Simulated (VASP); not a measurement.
# AlBPN (an interface model) (ha.n4) in VASP: single point with PBE

Aim: the single point of AlBPN (an interface model) (ha.n4) with PBE.

Program: VASP 6.6.1. These are calculated values, not measurements. Logs are shortened: lines on timing, memory, paths and dates and some standing lists are left out, and cuts for length are marked.

### 1 The cell of the first run

The cell holds layers of an interface, 16 atoms: a = 3.216 Å, b = 4.548 Å, c = 12.579 Å, α = 90.00°, β = 90.00°, γ = 90.00°.

### 2 Single point, PBE

Input file INCAR:

```
  PREC = Accurate
  ENCUT = 520
  EDIFF = 1E-6
  ISMEAR = 0
  SIGMA = 0.03
  LREAL = False
  LASPH = True
  NELM = 120
  ALGO = Normal
  ISIF = 2
  LWAVE = False
  LCHARG = True
  GGA = PE
  LELF = True
  LVHAR = True
  NBANDS = 46
  GGA_COMPAT = False
```

Input file KPOINTS:

```
regular mesh
0
Gamma
  8 6 2
```

Input file POSCAR:

```
AlBPN
1.0
    3.2160328952      0.0000000000      0.0000000000
    0.0000000000      4.5481572677      0.0000000000
    0.0000000000      0.0000000000     12.5791928824
B P Al N
4 4 4 4
Direct
    0.0000000000     -0.0500026976     -0.0098207494
    0.5000000000      0.4535004468      0.1332394870
    0.0000000000     -0.0464995532      0.2502561345
    0.5000000000      0.4499973024      0.3933163709
    0.5000000000      0.2037513345      0.0068175912
    0.0000000000      0.7021342082      0.1233268492
    0.5000000000      0.2021342082      0.2601687723
    0.0000000000      0.7037513345      0.3766780303
    0.0000000000      0.0519498596      0.5139310813
    0.5000000000      0.5535318148      0.6277780594
    0.0000000000      0.0535318148      0.7557175621
    0.5000000000      0.5519498596      0.8695645402
    0.5000000000      0.2899621170      0.5065695131
    0.0000000000      0.7951729168      0.6348666429
    0.5000000000      0.2951729168      0.7486289786
    0.0000000000      0.7899621170      0.8769261084
```

Potentials or basis: VASP PAW PBE potentials, release 64 (B, P, Al, N).

The run is started by

```console
$ cat potpaw_PBE.64/B/POTCAR potpaw_PBE.64/P/POTCAR potpaw_PBE.64/Al/POTCAR potpaw_PBE.64/N/POTCAR > POTCAR
$ mpirun -np 1 vasp_std > vasp.out
```

OUTCAR:

```text
PREC = Accurate
   ENCUT = 520
   EDIFF = 1E-6
   ISMEAR = 0
   LREAL = False
   LASPH = True
   NELM = 120
   ISIF = 2
   GGA = PE

 ion  position               nearest neighbor table
   1  0.000  0.950  0.990-  16 1.60   5 1.99   5 1.99   6 2.02
   2  0.500  0.454  0.133-   5 1.95   7 1.96   6 1.97   6 1.97
   3  0.000  0.954  0.250-   8 1.95   6 1.96   7 1.97   7 1.97
   4  0.500  0.450  0.393-  13 1.60   8 1.99   8 1.99   7 2.02
   5  0.500  0.204  0.007-   2 1.95   1 1.99   1 1.99  12 2.34
   6  0.000  0.702  0.123-   3 1.96   2 1.97   2 1.97   1 2.02
   7  0.500  0.202  0.260-   2 1.96   3 1.97   3 1.97   4 2.02
   8  0.000  0.704  0.377-   3 1.95   4 1.99   4 1.99   9 2.34
   9  0.000  0.052  0.514-  14 1.92  13 1.94  13 1.94   8 2.34  11 3.04  10 3.13  10 3.13  10 3.14
                            10 3.14
  10  0.500  0.554  0.628-  15 1.92  13 1.94  14 1.95  14 1.95  12 3.04   9 3.13   9 3.13   9 3.14
                             9 3.14  11 3.22  11 3.22  11 3.22  11 3.22
  11  0.000  0.054  0.756-  14 1.92  16 1.94  15 1.95  15 1.95   9 3.04  12 3.13  12 3.13  12 3.14
                            12 3.14  10 3.22  10 3.22  10 3.22  10 3.22
  12  0.500  0.552  0.870-  15 1.92  16 1.94  16 1.94   5 2.34  10 3.04  11 3.13  11 3.13  11 3.14
                            11 3.14
  13  0.500  0.290  0.507-   4 1.60  10 1.94   9 1.94   9 1.94
  14  0.000  0.795  0.635-   9 1.92  11 1.92  10 1.95  10 1.95
  15  0.500  0.295  0.749-  12 1.92  10 1.92  11 1.95  11 1.95
  16  0.000  0.790  0.877-   1 1.60  11 1.94  12 1.94  12 1.94

  LATTYP: Found a simple orthorhombic cell.
 ALAT       =     3.2160328952
 B/A-ratio  =     1.4142135407
 C/A-ratio  =     3.9114005647

  Lattice vectors:

 A1 = (   3.2160328952,   0.0000000000,   0.0000000000)
 A2 = (   0.0000000000,   4.5481572677,   0.0000000000)
 A3 = (   0.0000000000,   0.0000000000,  12.5791928824)

Analysis of symmetry for initial positions (statically):
=====================================================================
 Subroutine PRICEL returns:
 Original cell was already a primitive cell.

 Routine SETGRP: Setting up the symmetry group for a
 simple orthorhombic supercell.

 Subroutine GETGRP returns: Found  4 space group operations
 (whereof  2 operations were pure point group operations)
 out of a pool of  8 trial point group operations.

The static configuration has the point symmetry C_1h.
 The point group associated with its full space group is C_2v.

Analysis of symmetry for dynamics (positions and initial velocities):
[... 146 lines left out ...]
   ISIF   =      2    stress and relaxation
   ISYM   =      2    0-nonsym 1-usesym 2-fastsym
   POTIM  = 0.5000    time-step for ionic-motion
   TEBEG  =    0.0;   TEEND  =   0.0 temperature during run
   PSTRESS=    0.0 pullay stress
   NELECT =      64.0000    total number of electrons
   NUPDOWN=      -1.0000    fix difference up-down
   EMIN   =  10.00;   EMAX   =-10.00  energy-range for DOS
   EFERMI =   0.00;   METHOD = LEGACY
   ISMEAR =     0;   SIGMA  =   0.03  broadening in eV -4-tet -1-fermi 0-gaus
   EFERMI_NEDOS =   21; number of points for ismear=-14 and -15
   IALGO  =     38    algorithm
   IMIX   =      4    mixing-type and parameters
     AMIX     =   0.40;   BMIX     =  1.00
     AMIX_MAG =   1.60;   BMIX_MAG =  1.00
  volume/ion in A,a.u.               =      11.50        77.60
  Fermi-wavevector in a.u.,A,eV,Ry     =   1.151327  2.175692 18.035246  1.325553
  Thomas-Fermi vector in A             =   2.287985
   LORBIT       =      0    0 simple, 1 ext, 2 COOP (PROOUT), +10 PAW based schemes
   GGA     = PE    functional components
   LHFCALC =     F    Hartree Fock is set to
   AEXX    =    0.0000 exact exchange contribution
   IVDW    =     0    specifies the selected vdW correction
   LEPSILON=     F    determine dielectric tensor
   LRPA    =     F    only Hartree local field effects (RPA)
 non-spin polarized calculation
 Gauss-broadening in eV      SIGMA  =   0.03
  energy-cutoff  :      520.00
  volume of cell :      184.00
 maximum number of plane-waves:      4992
 NGX is ok and might be reduce to    24
   NGX = 11   NGY = 17   NGZ = 47

 number of electron      63.9999998 magnetization

 Free energy of the ion-electron system (eV)
  ---------------------------------------------------
  ext. energy  EPLUGINS =         0.00000000
  ---------------------------------------------------
  free energy    TOTEN  =      -109.40448624 eV

  energy without entropy =     -109.40448624  energy(sigma->0) =     -109.40448624

 E-fermi :   7.7348     XC(G=0): -10.7594

 val. band max:        7.5567572023   @ k =   0.0000   0.0000   0.5000
 cond. band min:       8.5389385209   @ k =   0.5000   0.0000   0.0000
 fundamental gap:      0.9821813186
 Fermi energy:         7.7348181064

 k-point     1 :       0.0000    0.0000    0.0000
  band No.  band energies     occupation
      1      -9.4972      2.00000
      2      -9.0000      2.00000
      3      -8.1763      2.00000
      4      -7.3313      2.00000
      5      -6.9834      2.00000
      6      -5.5338      2.00000
[... 1117 lines left out ...]
     43      12.2449      0.00000
     44      13.4099      0.00000

 [... further k-points ...]

 [bands above 44 left out]

------------------------ aborting loop because EDIFF is reached ----------------------------------------

  FORCE on cell =-STRESS in cart. coord.  units (eV):
  Direction    XX          YY          ZZ          XY          YZ          ZX
  --------------------------------------------------------------------------------------
  -------------------------------------------------------------------------------------
  Total       -6.3760296     -2.5625516      1.2003138      0.0000000      0.0000000      0.0000000
  in kB      -55.5203474    -22.3138476     10.4519340      0.0000000      0.0000000      0.0000000
  external PRESSURE =     -22.4607537 kB  Pullay stress =       0.0000000 kB

 VOLUME and BASIS-vectors are now :
 -----------------------------------------------------------------------------
  energy-cutoff  :      520.00
  volume of cell :      184.00
      direct lattice vectors                 reciprocal lattice vectors
     3.216032895  0.000000000  0.000000000     0.310942093  0.000000000  0.000000000
     0.000000000  4.548157268  0.000000000     0.000000000  0.219869266  0.000000000
     0.000000000  0.000000000 12.579192882     0.000000000  0.000000000  0.079496356

 POSITION                                       TOTAL-FORCE (eV/Angst)
 -----------------------------------------------------------------------------------
      0.00000      4.32074     12.45566         0.000000      0.016327      0.014365
      1.60802      2.06259      1.67605         0.000000     -0.001788     -0.000284
      0.00000      4.33667      3.14802         0.000000     -0.001788      0.000284
      1.60802      2.04666      4.94760         0.000000      0.016327     -0.014365
      1.60802      0.92669      0.08576         0.000000      0.002190      0.005438
      0.00000      3.19342      1.55135         0.000000     -0.001316      0.001549
[... 8 lines left out ...]
      1.60802      1.34249      9.41715         0.000000     -0.005434      0.005220
      0.00000      3.59287     11.03102         0.000000     -0.012843     -0.004783
 -----------------------------------------------------------------------------------
    total drift:                                0.000000      0.000338      0.000002

  FREE ENERGIE OF THE ION-ELECTRON SYSTEM (eV)
  ---------------------------------------------------
  free  energy   TOTEN  =      -109.4044862443 eV

  energy  without entropy=     -109.4044862443  energy(sigma->0) =     -109.40448624
```

It took 7.8 min on 1 thread of Intel Xeon 8259CL, shared host; peak memory 0.45 GiB.

What came out:

```
Free energy            : -109.4045 eV
Pressure               : -2.2 GPa
Largest force          : 0.022 eV/Å
Band gap on the k mesh : 0.98 eV, indirect (least direct gap 1.18 eV)
```

Forces in eV/Å, atoms in the order of the input:
```
B    0.000  0.016  0.014
B    0.000 -0.002  0.000
B    0.000 -0.002  0.000
B    0.000  0.016 -0.014
P    0.000  0.002  0.005
P    0.000 -0.001  0.002
P    0.000 -0.001 -0.002
P    0.000  0.002 -0.005
Al   0.000 -0.001  0.001
Al   0.000  0.004  0.000
Al   0.000  0.004  0.000
Al   0.000 -0.001 -0.001
N    0.000 -0.013  0.005
N    0.000 -0.005 -0.005
N    0.000 -0.005  0.005
N    0.000 -0.013 -0.005
```

Stress tensor (GPa, compression positive):
```
-5.55  0.00  0.00
 0.00 -2.23  0.00
 0.00  0.00  1.05
```

Levels at points of the mesh, in eV from the valence-band top:
| k point | band 30 | band 31 | band 32 | band 33 | band 34 | band 35 |
| --- | --- | --- | --- | --- | --- | --- |
| (0.00, 0.00, 0.00) | -0.63 | -0.31 | 0.00 | 1.17 | 1.81 | 1.97 |
| (0.50, 0.00, 0.00) | -3.41 | -1.86 | -1.86 | 0.98 | 0.98 | 1.92 |
| (0.00, 0.50, 0.00) | -1.58 | -1.33 | -1.33 | 2.12 | 2.12 | 3.25 |
| (0.50, 0.50, 0.00) | -1.87 | -1.76 | -1.76 | 3.30 | 3.30 | 3.90 |
| (0.00, 0.00, 0.50) | -0.65 | -0.28 | 0.00 | 1.50 | 1.73 | 2.32 |
| (0.50, 0.00, 0.50) | -3.10 | -2.12 | -2.12 | 1.25 | 1.25 | 1.86 |
| (0.00, 0.50, 0.50) | -1.62 | -1.33 | -1.33 | 2.28 | 2.28 | 3.21 |
| (0.50, 0.50, 0.50) | -2.15 | -1.79 | -1.79 | 3.30 | 3.30 | 4.06 |
